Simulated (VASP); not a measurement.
A run of VASP 6.6.1:

Contents of INCAR:

```
SYSTEM = Ba16H
PREC = Accurate
ENCUT = 400
EDIFF = 1E-6
ISMEAR = 0
SIGMA = 0.05
LREAL = .False.
LASPH = .True.
NELM = 120
ALGO = Normal
ISIF = 2
LWAVE = .False.
LCHARG = .True.
GGA = PE
LELF = .True.
LVHAR = .True.
NBANDS = 94
GGA_COMPAT = .False.
```

The input KPOINTS:

```
regular mesh
0
Gamma
  1 1 1
  0 0 0
```

The input POSCAR:

```
Ba16H
1.0
   10.0400000000      0.0000000000      0.0000000000
    0.0000000000     10.0400000000      0.0000000000
    0.0000000000      0.0000000000     10.0400000000
Ba H
16 1
Direct
    0.0081401394      0.0000525896      0.0046110558
    0.4917473108      0.0000525896      0.0046044821
    0.0206832669      0.5000580677     -0.0016083665
   -0.0064909363      0.0000292829      0.4932095618
    0.2499113546      0.2706132470      0.2519403386
    0.4792420319      0.5000581673     -0.0016607570
    0.5063743028      0.0000294821      0.4932089641
    0.7499214143      0.2582017928      0.2455162351
   -0.0072773904      0.5000340637      0.5122095618
    0.2499113546      0.7294270916      0.2518981076
    0.2499453187      0.2428325697      0.7379103586
    0.5071891434      0.5000340637      0.5122032869
    0.7499215139      0.7418686255      0.2455102590
    0.7499528884      0.2437140438      0.7570398406
    0.2499454183      0.7572207171      0.7379065737
    0.7499527888      0.7563605578      0.7570408367
    0.2499663347      0.5000166335      0.1252141434
```

Potentials or basis: VASP PAW PBE potentials, release 64 (Ba_sv, H).

Run with:

```sh
$ cat potpaw_PBE.64/Ba_sv/POTCAR potpaw_PBE.64/H/POTCAR > POTCAR
$ mpirun -np 1 vasp_gam > vasp.out
```

Hardware: 1 thread of Intel(R) Xeon(R) Processor (Emerald Rapids), with other jobs on the host.

Problem. Estimate the wall time of this run.

Solution. It took 2.2 min on 1 thread of Intel(R) Xeon(R) Processor (Emerald Rapids), on a shared host, peak memory 0.66 GiB. Counts: scf iterations 16, k points 1.
